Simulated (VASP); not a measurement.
# Be2S: single point with PBE

Crystal: Be2S.

```
Be S
1.0
     3.25718    0.00000    0.00000
    -1.62859    2.82080    0.00000
     0.00000    0.00000    4.45248
Be S
2 1
Direct
  0.33333 0.66667 0.73429
  0.33333 0.66667 0.26571
  0.00000 0.00000 0.00000
```

```json
{"Program": "VASP 6.6.1", "Task": "single point", "Functional": "PBE", "Potentials or basis": "VASP PAW PBE potentials, release 64 (Be, S)", "Cutoff": "600 eV", "k mesh": "6 × 6 × 4", "Occupations": "gaussian, width 0.1 eV", "Spin": "no spin polarisation"}
```

```json
{
  "Pressure": "-0.2 GPa",
  "Largest force": "0.007 eV/Å",
  "Band gap on the k mesh": "zero (bands 5 and 6 overlap by 0.51 eV)"
}
```

Forces in eV/Å, atoms in the order of the input:
```
Be   0.000  0.000  0.007
Be   0.000  0.000 -0.007
S    0.000  0.000  0.000
```

Stress tensor (GPa, compression positive):
```
 0.05  0.00  0.00
 0.00  0.05  0.00
 0.00  0.00 -0.68
```

Levels at points of the mesh, in eV from the Fermi level:
```
           k point  band 2  band 3  band 4  band 5  band 6  band 7  band 8  band 9
(0.00, 0.00, 0.00)   -6.01   -3.70   -2.57   -2.57    2.79    4.04    4.04    7.53
(0.50, 0.00, 0.00)   -8.74   -4.63   -4.29   -0.74    0.63    1.79    3.12    5.31
(0.00, 0.00, 0.50)   -7.73   -2.48   -2.48   -0.02    2.86    4.75    4.75    5.46
(0.50, 0.00, 0.50)   -8.60   -5.63   -4.13   -2.03    1.72    3.08    3.30    7.19
```

Wall time 7.6 s on 1 thread of Intel(R) Xeon(R) Processor (Emerald Rapids) (shared host), peak memory 0.16 GiB.

Caveat: the k points lie up to 0.37 Å⁻¹ apart, too coarse for converged energies and pressures of a metal; semilocal functionals underestimate gaps, and a narrow one can read as zero.
